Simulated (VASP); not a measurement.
# BAs (gw) (Imm2) in VASP: notebook, part 2 of 2

VASP 6.6.1. The steps go on from the part before.

## Step 3: Single point, PBEsol

File INCAR:

```
SYSTEM = BAs
PREC = Accurate
ENCUT = 500
EDIFF = 1E-6
ISMEAR = 0
SIGMA = 0.01
LREAL = .False.
LASPH = .True.
NELM = 120
ALGO = Normal
ISIF = 2
LWAVE = .False.
LCHARG = .True.
GGA = PS
LELF = .True.
LVHAR = .True.
NBANDS = 11
GGA_COMPAT = .False.
```

File KPOINTS:

```
Automatic mesh
0
Gamma
  4 4 4
  0 0 0
```

File POSCAR:

```
BAs
1.0
    0.0157391934      2.3757699099      2.3600307165
    2.3757699099      0.0157391934      2.3600307165
    2.3915091033      2.3915091033      0.0000000000
B As
1 1
Direct
    0.0006691467      0.0006691467     -0.0006691467
    0.2493308533      0.2493308533      0.2506691467
```

Potentials or basis: VASP PAW PBE potentials, release 64 (B, As).

Launch:

```bash
cat potpaw_PBE.64/B/POTCAR potpaw_PBE.64/As/POTCAR > POTCAR
mpirun -np 1 vasp_std > vasp.out
```

OUTCAR:

```text
SYSTEM = BAs
   PREC = Accurate
   ENCUT = 500
   EDIFF = 1E-6
   ISMEAR = 0
   LREAL = .False.
   LASPH = .True.
   NELM = 120
   ISIF = 2
   GGA = PS

 ion  position               nearest neighbor table
   1  0.001  0.001  0.999-   2 2.05   2 2.05   2 2.06   2 2.06
   2  0.249  0.249  0.251-   1 2.05   1 2.05   1 2.06   1 2.06

  LATTYP: Found a body centered orthorhombic cell.
 ALAT       =     3.3375874469
 B/A-ratio  =     1.0133381259
 C/A-ratio  =     1.4142135624

  Lattice vectors:

 A1 = (   2.3757699099,   0.0157391934,  -2.3600307165)
 A2 = (  -2.3757699099,  -0.0157391934,  -2.3600307165)
 A3 = (   0.0157391934,   2.3757699099,   2.3600307165)

Analysis of symmetry for initial positions (statically):
=====================================================================
 Subroutine PRICEL returns:
 Original cell was already a primitive cell.

 Routine SETGRP: Setting up the symmetry group for a
 body centered orthorhombic supercell.

 Subroutine GETGRP returns: Found  4 space group operations
 (whereof  4 operations were pure point group operations)
 out of a pool of  8 trial point group operations.

The static configuration has the point symmetry C_2v.

Analysis of symmetry for dynamics (positions and initial velocities):
=====================================================================
 Subroutine PRICEL returns:
 Original cell was already a primitive cell.

 Routine SETGRP: Setting up the symmetry group for a
 body centered orthorhombic supercell.

 Subroutine GETGRP returns: Found  4 space group operations
 (whereof  4 operations were pure point group operations)
 out of a pool of  8 trial point group operations.

The dynamic configuration has the point symmetry C_2v.

 Subroutine INISYM returns: Found  4 space group operations
 (whereof  4 operations are pure point group operations),
 and found     1 'primitive' translations

----------------------------------------------------------------------------------------

                                     Primitive cell

  volume of cell :      26.6402

  direct lattice vectors                    reciprocal lattice vectors
     0.015739193  2.375769910  2.360030716    -0.211861649  0.211861649  0.211861649
     2.375769910  0.015739193  2.360030716     0.211861649 -0.211861649  0.211861649
     2.391509103  2.391509103  0.000000000     0.209073007  0.209073007 -0.211861649

  length of vectors
     3.348772218  3.348772218  3.382104608     0.366955141  0.366955141  0.363742221

  position of ions in fractional coordinates (direct lattice)
     0.000669147  0.000669147  0.999330853
     0.249330853  0.249330853  0.250669147

  ion indices of the primitive-cell ions
   primitive index   ion index
                 1           1
                 2           2

----------------------------------------------------------------------------------------

 KPOINTS: Automatic mesh

Automatic generation of k-mesh.
 Grid dimensions read from file:
 generate k-points for:    4    4    4

 Generating k-lattice:

  Cartesian coordinates                     Fractional coordinates (reciprocal lattice)
    -0.052965412  0.052965412  0.052965412     0.250000000  0.000000000  0.000000000
     0.052965412 -0.052965412  0.052965412     0.000000000  0.250000000  0.000000000
     0.052268252  0.052268252 -0.052965412     0.000000000  0.000000000  0.250000000

  Length of vectors
     0.091738785  0.091738785  0.090935555

  Shift w.r.t. Gamma in fractional coordinates (k-lattice)
     0.000000000  0.000000000  0.000000000

 Subroutine IBZKPT returns following result:
 ===========================================

 Found     18 irreducible k-points:

 Following reciprocal coordinates:
            Coordinates               Weight
  0.000000  0.000000  0.000000      1.000000
  0.250000  0.000000  0.000000      4.000000
  0.500000  0.000000  0.000000      2.000000
  0.250000  0.250000  0.000000      2.000000
  0.500000  0.250000  0.000000      4.000000
 -0.250000  0.250000  0.000000      2.000000
[... 10 lines left out ...]
  0.250000  0.250000  0.500000      2.000000
 -0.250000  0.250000  0.500000      2.000000
   k-points           NKPTS =     18   k-points in BZ     NKDIM =     18   number of bands    NBANDS=     11
   number of dos      NEDOS =    301   number of ions     NIONS =      2
   total plane-waves  NPLWV =  16128
   dimension x,y,z NGX =    24 NGY =   24 NGZ =   28
   dimension x,y,z NGXF=    48 NGYF=   48 NGZF=   56
   ions per type =               1   1
   NGX,Y,Z   is equivalent  to a cutoff of  11.91, 11.91, 13.76 a.u.
   NGXF,Y,Z  is equivalent  to a cutoff of  23.83, 23.83, 27.53 a.u.
 SYSTEM =  BAs
   PREC   = accura    normal or accurate (medium, high low for compatibility)
   ISTART =      0    job   : 0-new  1-cont  2-samecut
   ICHARG =      2    charge: 1-file 2-atom 10-const
   ISPIN  =      1    spin polarized calculation?
   LNONCOLLINEAR =      F non collinear calculations
   LSORBIT =      F    spin-orbit coupling
   LASPH  =      T    aspherical Exc in radial PAW
   ENCUT  =  500.0 eV  36.75 Ry    6.06 a.u.   6.11  6.11  6.17*2*pi/ulx,y,z
   NELM   =    120;   NELMIN=  2; NELMDL= -5     # of ELM steps
   EDIFF  = 0.1E-05   stopping-criterion for ELM
   LREAL  =      F    real-space projection
   EDIFFG = 0.1E-04   stopping-criterion for IOM
   NSW    =      0    number of steps for IOM
   IBRION =     -1    ionic relax: 0-MD 1-quasi-New 2-CG
   NFREE  =      0    steps in history (QN), initial steepest desc. (CG)
   ISIF   =      2    stress and relaxation
   ISYM   =      2    0-nonsym 1-usesym 2-fastsym
   POTIM  = 0.5000    time-step for ionic-motion
   TEBEG  =    0.0;   TEEND  =   0.0 temperature during run
   PSTRESS=    0.0 pullay stress
   NELECT =       8.0000    total number of electrons
   NUPDOWN=      -1.0000    fix difference up-down
   EMIN   =  10.00;   EMAX   =-10.00  energy-range for DOS
   EFERMI =   0.00;   METHOD = LEGACY
   ISMEAR =     0;   SIGMA  =   0.01  broadening in eV -4-tet -1-fermi 0-gaus
   EFERMI_NEDOS =   21; number of points for ismear=-14 and -15
   IALGO  =     38    algorithm
   IMIX   =      4    mixing-type and parameters
     AMIX     =   0.40;   BMIX     =  1.00
     AMIX_MAG =   1.60;   BMIX_MAG =  1.00
  volume/ion in A,a.u.               =      13.32        89.89
  Fermi-wavevector in a.u.,A,eV,Ry     =   1.096291  2.071689 16.352205  1.201853
  Thomas-Fermi vector in A             =   2.232630
   LORBIT       =      0    0 simple, 1 ext, 2 COOP (PROOUT), +10 PAW based schemes
   GGA     = PS    functional components
   LHFCALC =     F    Hartree Fock is set to
   AEXX    =    0.0000 exact exchange contribution
   IVDW    =     0    specifies the selected vdW correction
   LEPSILON=     F    determine dielectric tensor
   LRPA    =     F    only Hartree local field effects (RPA)
 non-spin polarized calculation
 Gauss-broadening in eV      SIGMA  =   0.01
  energy-cutoff  :      500.00
  volume of cell :       26.64
 maximum number of plane-waves:       692
   NGX = 13   NGY = 13   NGZ = 13

 number of electron       8.0000001 magnetization

 Free energy of the ion-electron system (eV)
  ---------------------------------------------------
  ext. energy  EPLUGINS =         0.00000000
  ---------------------------------------------------
  free energy    TOTEN  =       -12.00732880 eV

  energy without entropy =      -12.00732880  energy(sigma->0) =      -12.00732880

 E-fermi :   6.4431     XC(G=0): -10.8107

 val. band max:        6.3791656278   @ k =   0.0000   0.0000   0.0000
 cond. band min:       7.4176681132   @ k =   0.5000   0.5000   0.0000
 fundamental gap:      1.0385024854
 Fermi energy:         6.4430560848

 k-point     1 :       0.0000    0.0000    0.0000
  band No.  band energies     occupation
      1      -9.3231      2.00000
      2       6.2589      2.00000
      3       6.3769      2.00000
      4       6.3792      2.00000
      5       9.5026      0.00000
      6       9.5446      0.00000
      7       9.7045      0.00000
      8      11.3271      0.00000
      9      15.7827      0.00000
     10      19.2463      0.00000
     11      19.4262      0.00000
[... 225 lines left out ...]
 k-point    18 :      -0.2500    0.2500    0.5000
  band No.  band energies     occupation
      1      -4.8405      2.00000
      2      -1.8327      2.00000
      3       0.6313      2.00000
      4       0.9273      2.00000
      5      11.5502      0.00000
      6      12.4281      0.00000
      7      13.1107      0.00000
      8      13.5584      0.00000
      9      18.6628      0.00000
     10      21.9565      0.00000
     11      22.0471      0.00000

------------------------ aborting loop because EDIFF is reached ----------------------------------------

  FORCE on cell =-STRESS in cart. coord.  units (eV):
  Direction    XX          YY          ZZ          XY          YZ          ZX
  --------------------------------------------------------------------------------------
  -------------------------------------------------------------------------------------
  Total        0.6069383      0.6069383      0.8217518     -0.3303632      0.0000000     -0.0000000
  in kB       36.5020937     36.5020937     49.4212727    -19.8684934      0.0000000     -0.0000000
  external PRESSURE =      40.8084867 kB  Pullay stress =       0.0000000 kB

 VOLUME and BASIS-vectors are now :
 -----------------------------------------------------------------------------
  energy-cutoff  :      500.00
  volume of cell :       26.64
      direct lattice vectors                 reciprocal lattice vectors
     0.015739193  2.375769910  2.360030716    -0.211861649  0.211861649  0.211861649
     2.375769910  0.015739193  2.360030716     0.211861649 -0.211861649  0.211861649
     2.391509103  2.391509103  0.000000000     0.209073007  0.209073007 -0.211861649

 POSITION                                       TOTAL-FORCE (eV/Angst)
 -----------------------------------------------------------------------------------
      2.39151      2.39151      0.00316         0.000000      0.000000     -0.003297
      1.19575      1.19575      1.17686        -0.000000     -0.000000      0.003297
 -----------------------------------------------------------------------------------
    total drift:                                0.000000      0.000000     -0.000176

  FREE ENERGIE OF THE ION-ELECTRON SYSTEM (eV)
  ---------------------------------------------------
  free  energy   TOTEN  =       -12.0073288037 eV

  energy  without entropy=      -12.0073288037  energy(sigma->0) =      -12.00732880
```

stdout:

```text
POSCAR found type information on POSCAR B As
 POSCAR found :  2 types and       2 ions
 scaLAPACK will be used
 -----------------------------------------------------------------------------
|                                                                             |
|                                                                             |
|     You enforced a specific xc type in the INCAR file but a different       |
|     I HOPE YOU KNOW WHAT YOU ARE DOING!                                     |
|                                                                             |
 -----------------------------------------------------------------------------

 LDA part: xc-table for (Slater+PW92), standard interpolation
 POSCAR, INCAR and KPOINTS ok, starting setup
 FFT: planning ... GRIDC
 FFT: planning ... GRID_SOFT
 FFT: planning ... GRID
 WAVECAR not read
 entering main loop
```

Wall time 9.6 s (1 thread of Intel Xeon 8259CL, shared host); peak memory 0.14 GiB.

Results:

```yaml
Free_energy: -12.0073 eV
Pressure: 4.1 GPa
Largest_force: 0.003 eV/Å
Band_gap_on_the_k_mesh: 1.04 eV, indirect (least direct gap 3.12 eV)
```

Forces on the atoms (eV/Å):
```
B    0.000  0.000 -0.003
As   0.000  0.000  0.003
```

Caveat: the k points lie up to 0.58 Å⁻¹ apart; the PAW data sets were made with another functional, which shifts forces and pressure a little. As with any semilocal functional, this PBEsol gap is likely too small.
